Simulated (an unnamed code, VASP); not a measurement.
**One calculation of NaTlS2, two programs**

```
Na S Tl
1.0
     4.10449    0.00000    0.00000
     0.00000    4.10449    0.00000
     0.00000    0.00000    6.63894
Na S Tl
1 2 1
Cartesian
  0.0000 0.0000 0.0000
  0.0000 2.0522 1.7983
  2.0522 0.0000 4.8407
  2.0522 2.0522 3.3195
```

Alike in both runs: task single point; functional HSE06; k mesh 4 × 4 × 2; no spin polarisation.

```csv
,VASP,unnamed code
version,VASP 6.6.1,unnamed code
potentials or method,"VASP PAW PBE potentials, release 64 (Na_pv, S, Tl_d)","plane waves, PAW"
plane-wave cutoff (eV),520,420
occupations,"gaussian, width 0.01 eV",fixed
valence electrons in the cell,32,34
```

```tsv
	VASP	unnamed code	unnamed code less VASP
gap on the k mesh at the Fermi level (eV)	1.70	1.70	-0.006
pressure (GPa)	-0.3	-0.3	+0.04
rms of the force components (eV/Å)	0.074	0.069	-0.0049
```

VASP's potentials hold 32 valence electrons a cell and the unnamed code's 34, so a difference there can come from the potentials and not from the codes. The unnamed code's warnings: stress exchange threshold loose, stress scf threshold loose.

The k mesh is coarse, so the values compare programs but aren't converged. Neither program's run includes spin-orbit coupling.

Cost of the runs:

- unnamed code: 44 s of wall time on 4 threads of an Arm Neoverse N1, started by `dft run input.yaml --threads 4 --pin off --max-ram 3686MiB --backend cpu --events-out ev --progress --plain --runs-dir out`.

Each time is that of a single run on a shared host, so it is rough. A run may also have computed things that aren't shown. The unnamed code was a development build. These times show the scale of the cost.
